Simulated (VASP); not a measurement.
# TiO2 (I4_1/amd) in VASP: single point with LDA

Aim: the single point of TiO2 with LDA.

Program: VASP 6.6.1. These are calculated values, not measurements. Logs are shortened: lines on timing, memory, paths and dates and some standing lists are left out, and cuts for length are marked.

## 1. The cell of the first run

Symmetry: I4_1/amd, No. 141, tetragonal system. The conventional cell has a = 3.784 Å, b = 3.784 Å, c = 9.515 Å, α = 90.00°, β = 90.00°, γ = 90.00°. Within 2.6 Å of Ti (site symmetry -4m2) lie 6 O at 1.93 to 1.98 Å. Within 2.6 Å of O (site symmetry 2mm) lie 3 Ti at 1.93 to 1.98 Å and 2 O at 2.47 Å.

## 2. Single point, LDA

Input file INCAR:

```
SYSTEM = TiO2
  PREC = Accurate
  ENCUT = 1340
  EDIFF = 1E-6
  ISMEAR = 0
  SIGMA = 0.01
  LREAL = .FALSE.
  LASPH = .TRUE.
  NELM = 120
  ALGO = Normal
  ISIF = 2
  LWAVE = .FALSE.
  LCHARG = .FALSE.
  GGA = CA
  NBANDS = 33
  GGA_COMPAT = .FALSE.
```

Input file KPOINTS:

```
Automatic mesh
0
G
  6 6 6
  0 0 0
```

Input file POSCAR:

```
TiO2
1.0
   -1.8921000000      1.8921000000      4.7573000000
    1.8921000000     -1.8921000000      4.7573000000
    1.8921000000      1.8921000000     -4.7573000000
Ti O
2 4
Direct
    0.0000000000      0.0000000000      0.0000000000
    0.7500000000      0.2500000000      0.5000000000
    0.2081000000      0.2081000000      0.0000000000
    0.9581000000      0.4581000000      0.5000000000
    0.5419000000      0.0419000000      0.5000000000
    0.7919000000      0.7919000000      0.0000000000
```

Potentials or basis: VASP PAW LDA potentials, release 64 (Ti_sv, O_h).

The run is started by

```console
$ cat potpaw_LDA.64/Ti_sv/POTCAR potpaw_LDA.64/O_h/POTCAR > POTCAR
$ mpirun -np 1 vasp_std > vasp.out
```

OUTCAR:

```text
SYSTEM = TiO2
   PREC = Accurate
   ENCUT = 1340
   EDIFF = 1E-6
   ISMEAR = 0
   LREAL = .FALSE.
   LASPH = .TRUE.
   NELM = 120
   ISIF = 2
   GGA = CA

 ion  position               nearest neighbor table
   1  0.000  0.000  0.000-   5 1.93   4 1.93   5 1.93   4 1.93   3 1.98   6 1.98
   2  0.750  0.250  0.500-   6 1.93   3 1.93   6 1.93   3 1.93   4 1.98   5 1.98
   3  0.208  0.208  0.000-   2 1.93   2 1.93   1 1.98
   4  0.958  0.458  0.500-   1 1.93   1 1.93   2 1.98
   5  0.542  0.042  0.500-   1 1.93   1 1.93   2 1.98
   6  0.792  0.792  0.000-   2 1.93   2 1.93   1 1.98

  LATTYP: Found a body centered tetragonal cell.
 ALAT       =     3.7842000000
 C/A-ratio  =     2.5142962846

  Lattice vectors:

 A1 = (  -1.8921000000,   1.8921000000,   4.7573000000)
 A2 = (   1.8921000000,  -1.8921000000,   4.7573000000)
 A3 = (   1.8921000000,   1.8921000000,  -4.7573000000)

Analysis of symmetry for initial positions (statically):
=====================================================================
 Subroutine PRICEL returns:
 Original cell was already a primitive cell.

 Routine SETGRP: Setting up the symmetry group for a
 body centered tetragonal supercell.

 Subroutine GETGRP returns: Found 16 space group operations
 (whereof  8 operations were pure point group operations)
 out of a pool of 16 trial point group operations.

The static configuration has the point symmetry D_2d.
 The point group associated with its full space group is D_4h.

Analysis of symmetry for dynamics (positions and initial velocities):
=====================================================================
 Subroutine PRICEL returns:
 Original cell was already a primitive cell.

 Routine SETGRP: Setting up the symmetry group for a
 body centered tetragonal supercell.

 Subroutine GETGRP returns: Found 16 space group operations
 (whereof  8 operations were pure point group operations)
 out of a pool of 16 trial point group operations.

The dynamic configuration has the point symmetry D_2d.
 The point group associated with its full space group is D_4h.

 Subroutine INISYM returns: Found 16 space group operations
 (whereof  8 operations are pure point group operations),
 and found     1 'primitive' translations

----------------------------------------------------------------------------------------

                                     Primitive cell

  volume of cell :      68.1253

  direct lattice vectors                    reciprocal lattice vectors
    -1.892100000  1.892100000  4.757300000     0.000000000  0.264256646  0.105101633
     1.892100000 -1.892100000  4.757300000     0.264256646  0.000000000  0.105101633
     1.892100000  1.892100000 -4.757300000     0.264256646  0.264256646  0.000000000

  length of vectors
     5.458203744  5.458203744  5.458203744     0.284390450  0.284390450  0.373715333

  position of ions in fractional coordinates (direct lattice)
     0.000000000  0.000000000  0.000000000
     0.750000000  0.250000000  0.500000000
     0.208100000  0.208100000  0.000000000
     0.958100000  0.458100000  0.500000000
     0.541900000  0.041900000  0.500000000
     0.791900000  0.791900000  0.000000000

  ion indices of the primitive-cell ions
   primitive index   ion index
                 1           1
                 2           2
                 3           3
                 4           4
                 5           5
                 6           6

----------------------------------------------------------------------------------------

 KPOINTS: Automatic mesh

Automatic generation of k-mesh.
 Grid dimensions read from file:
 generate k-points for:    6    6    6

 Generating k-lattice:

  Cartesian coordinates                     Fractional coordinates (reciprocal lattice)
     0.000000000  0.044042774  0.017516939     0.166666667  0.000000000 -0.000000000
     0.044042774  0.000000000  0.017516939     0.000000000  0.166666667 -0.000000000
     0.044042774  0.044042774  0.000000000     0.000000000  0.000000000  0.166666667

  Length of vectors
     0.047398408  0.047398408  0.062285889

  Shift w.r.t. Gamma in fractional coordinates (k-lattice)
     0.000000000  0.000000000  0.000000000

 Subroutine IBZKPT returns following result:
 ===========================================

 Found     30 irreducible k-points:

 Following reciprocal coordinates:
            Coordinates               Weight
  0.000000  0.000000  0.000000      1.000000
  0.166667 -0.000000  0.000000      8.000000
  0.333333  0.000000  0.000000      8.000000
  0.500000  0.000000  0.000000      4.000000
  0.166667  0.166667  0.000000      8.000000
  0.333333  0.166667 -0.000000     16.000000
[... 16 lines left out ...]
 -0.333333 -0.333333  0.166667      8.000000
 -0.166667 -0.333333  0.166667      8.000000
 [... further k-points ...]
   k-points           NKPTS =     30   k-points in BZ     NKDIM =     30   number of bands    NBANDS=     33
   number of dos      NEDOS =    301   number of ions     NIONS =      6
   total plane-waves  NPLWV = 343000
   dimension x,y,z NGX =    70 NGY =   70 NGZ =   70
   dimension x,y,z NGXF=   140 NGYF=  140 NGZF=  140
   ions per type =               2   4
   NGX,Y,Z   is equivalent  to a cutoff of  21.32, 21.32, 21.32 a.u.
   NGXF,Y,Z  is equivalent  to a cutoff of  42.64, 42.64, 42.64 a.u.
 SYSTEM =  TiO2
   PREC   = accura    normal or accurate (medium, high low for compatibility)
   ISTART =      0    job   : 0-new  1-cont  2-samecut
   ICHARG =      2    charge: 1-file 2-atom 10-const
   ISPIN  =      1    spin polarized calculation?
   LNONCOLLINEAR =      F non collinear calculations
   LSORBIT =      F    spin-orbit coupling
   LASPH  =      T    aspherical Exc in radial PAW
   ENCUT  = 1340.0 eV  98.49 Ry    9.92 a.u.  16.29 16.29 16.29*2*pi/ulx,y,z
   NELM   =    120;   NELMIN=  2; NELMDL= -5     # of ELM steps
   EDIFF  = 0.1E-05   stopping-criterion for ELM
   LREAL  =      F    real-space projection
   EDIFFG = 0.1E-04   stopping-criterion for IOM
   NSW    =      0    number of steps for IOM
   IBRION =     -1    ionic relax: 0-MD 1-quasi-New 2-CG
   NFREE  =      0    steps in history (QN), initial steepest desc. (CG)
   ISIF   =      2    stress and relaxation
   ISYM   =      2    0-nonsym 1-usesym 2-fastsym
   POTIM  = 0.5000    time-step for ionic-motion
   TEBEG  =    0.0;   TEEND  =   0.0 temperature during run
   PSTRESS=    0.0 pullay stress
   NELECT =      48.0000    total number of electrons
   NUPDOWN=      -1.0000    fix difference up-down
   EMIN   =  10.00;   EMAX   =-10.00  energy-range for DOS
   EFERMI =   0.00;   METHOD = LEGACY
   ISMEAR =     0;   SIGMA  =   0.01  broadening in eV -4-tet -1-fermi 0-gaus
   EFERMI_NEDOS =   21; number of points for ismear=-14 and -15
   IALGO  =     38    algorithm
   IMIX   =      4    mixing-type and parameters
     AMIX     =   0.40;   BMIX     =  1.00
     AMIX_MAG =   1.60;   BMIX_MAG =  1.00
  volume/ion in A,a.u.               =      11.35        76.62
  Fermi-wavevector in a.u.,A,eV,Ry     =   1.456752  2.752862 28.873289  2.122127
  Thomas-Fermi vector in A             =   2.573634
   LORBIT       =      0    0 simple, 1 ext, 2 COOP (PROOUT), +10 PAW based schemes
   GGA     = CA    functional components
   LHFCALC =     F    Hartree Fock is set to
   AEXX    =    0.0000 exact exchange contribution
   IVDW    =     0    specifies the selected vdW correction
   LEPSILON=     F    determine dielectric tensor
   LRPA    =     F    only Hartree local field effects (RPA)
 non-spin polarized calculation
 Gauss-broadening in eV      SIGMA  =   0.01
  energy-cutoff  :     1340.00
  volume of cell :       68.13
 maximum number of plane-waves:      7625
 NGX is ok and might be reduce to    70

 number of electron      48.0000000 magnetization

 Free energy of the ion-electron system (eV)
  ---------------------------------------------------
  ext. energy  EPLUGINS =         0.00000000
  ---------------------------------------------------
  free energy    TOTEN  =       -58.85354615 eV

  energy without entropy =      -58.85354615  energy(sigma->0) =      -58.85354615

 E-fermi :   3.6224     XC(G=0): -11.3494

 val. band max:        3.5037197618   @ k =   0.5000   0.5000   0.0000
 cond. band min:       5.5455719401   @ k =   0.0000   0.0000   0.0000
 fundamental gap:      2.0418521783
 Fermi energy:         3.6223878927

 k-point     1 :       0.0000    0.0000    0.0000
  band No.  band energies     occupation
      1     -52.1145      2.00000
      2     -52.0494      2.00000
      3     -28.9951      2.00000
      4     -28.7434      2.00000
      5     -28.7434      2.00000
      6     -28.6678      2.00000
[... 25 lines left out ...]
     32       8.8902      0.00000
     33       8.9121      0.00000

 k-point     2 :       0.1667   -0.0000    0.0000
  band No.  band energies     occupation
      1     -52.1107      2.00000
      2     -52.0520      2.00000
      3     -28.9872      2.00000
      4     -28.7780      2.00000
      5     -28.7461      2.00000
      6     -28.6814      2.00000
[... 25 lines left out ...]
     32       9.1620      0.00000
     33       9.4902      0.00000

 k-point     3 :       0.3333    0.0000    0.0000
  band No.  band energies     occupation
      1     -52.1018      2.00000
      2     -52.0587      2.00000
      3     -28.9718      2.00000
      4     -28.8441      2.00000
      5     -28.7505      2.00000
      6     -28.7007      2.00000
[... 25 lines left out ...]
     32       9.5258      0.00000
     33       9.9768      0.00000

 k-point     4 :       0.5000    0.0000    0.0000
  band No.  band energies     occupation
      1     -52.0959      2.00000
      2     -52.0634      2.00000
      3     -28.9628      2.00000
      4     -28.8790      2.00000
      5     -28.7525      2.00000
      6     -28.7045      2.00000
[... 673 lines left out ...]
     32       9.5755      0.00000
     33       9.7774      0.00000

 k-point    23 :      -0.3333   -0.3333    0.1667
  band No.  band energies     occupation
      1     -52.0950      2.00000
      2     -52.0667      2.00000
      3     -28.9128      2.00000
      4     -28.8221      2.00000
      5     -28.7715      2.00000
      6     -28.7002      2.00000
[... 25 lines left out ...]
     32       9.5634      0.00000
     33       9.9767      0.00000

 k-point    24 :      -0.1667   -0.3333    0.1667
  band No.  band energies     occupation
      1     -52.1030      2.00000
      2     -52.0599      2.00000
      3     -28.9408      2.00000
      4     -28.7933      2.00000
      5     -28.7563      2.00000
      6     -28.6740      2.00000
[... 25 lines left out ...]
     32       9.2872      0.00000
     33       9.3914      0.00000

 [... further k-points ...]

------------------------ aborting loop because EDIFF is reached ----------------------------------------

  FORCE on cell =-STRESS in cart. coord.  units (eV):
  Direction    XX          YY          ZZ          XY          YZ          ZX
  --------------------------------------------------------------------------------------
  -------------------------------------------------------------------------------------
  Total       -2.6103682     -2.6103682     -2.2561125      0.0000000      0.0000000      0.0000000
  in kB      -61.3908515    -61.3908515    -53.0594368      0.0000000      0.0000000      0.0000000
  external PRESSURE =     -58.6137132 kB  Pullay stress =       0.0000000 kB

 VOLUME and BASIS-vectors are now :
 -----------------------------------------------------------------------------
  energy-cutoff  :     1340.00
  volume of cell :       68.13
      direct lattice vectors                 reciprocal lattice vectors
    -1.892100000  1.892100000  4.757300000     0.000000000  0.264256646  0.105101633
     1.892100000 -1.892100000  4.757300000     0.264256646  0.000000000  0.105101633
     1.892100000  1.892100000 -4.757300000     0.264256646  0.264256646  0.000000000

 POSITION                                       TOTAL-FORCE (eV/Angst)
 -----------------------------------------------------------------------------------
      0.00000      0.00000      0.00000         0.000000      0.000000      0.000000
      0.00000      1.89210      2.37865         0.000000      0.000000      0.000000
      0.00000      0.00000      1.97999         0.000000     -0.000000     -0.091653
      0.00000      1.89210      4.35864        -0.000000      0.000000     -0.091653
      0.00000      1.89210      0.39866        -0.000000      0.000000      0.091653
      0.00000      0.00000      7.53461         0.000000     -0.000000      0.091653
 -----------------------------------------------------------------------------------
    total drift:                               -0.000000     -0.000000      0.000000

  FREE ENERGIE OF THE ION-ELECTRON SYSTEM (eV)
  ---------------------------------------------------
  free  energy   TOTEN  =       -58.8535461505 eV

  energy  without entropy=      -58.8535461505  energy(sigma->0) =      -58.85354615
```

Run time: 7.9 min. Hardware: 1 thread of AMD EPYC 9R45 (Zen 5), shared host; peak memory 0.56 GiB.

What came out:

* Free energy: -58.8535 eV
* Pressure: -5.9 GPa
* Largest force: 0.092 eV/Å
* Band gap on the k mesh: 2.04 eV (least direct gap 2.36 eV)

Forces on the atoms (eV/Å):
```
Ti   0.000  0.000  0.000
Ti   0.000  0.000  0.000
O    0.000  0.000 -0.092
O    0.000  0.000 -0.092
O    0.000  0.000  0.092
O    0.000  0.000  0.092
```

Stress tensor (GPa, compression positive):
```
-6.14  0.00  0.00
 0.00 -6.14  0.00
 0.00  0.00 -5.31
```

Caveat: the cell stands under tension. A k mesh can miss the band edges.
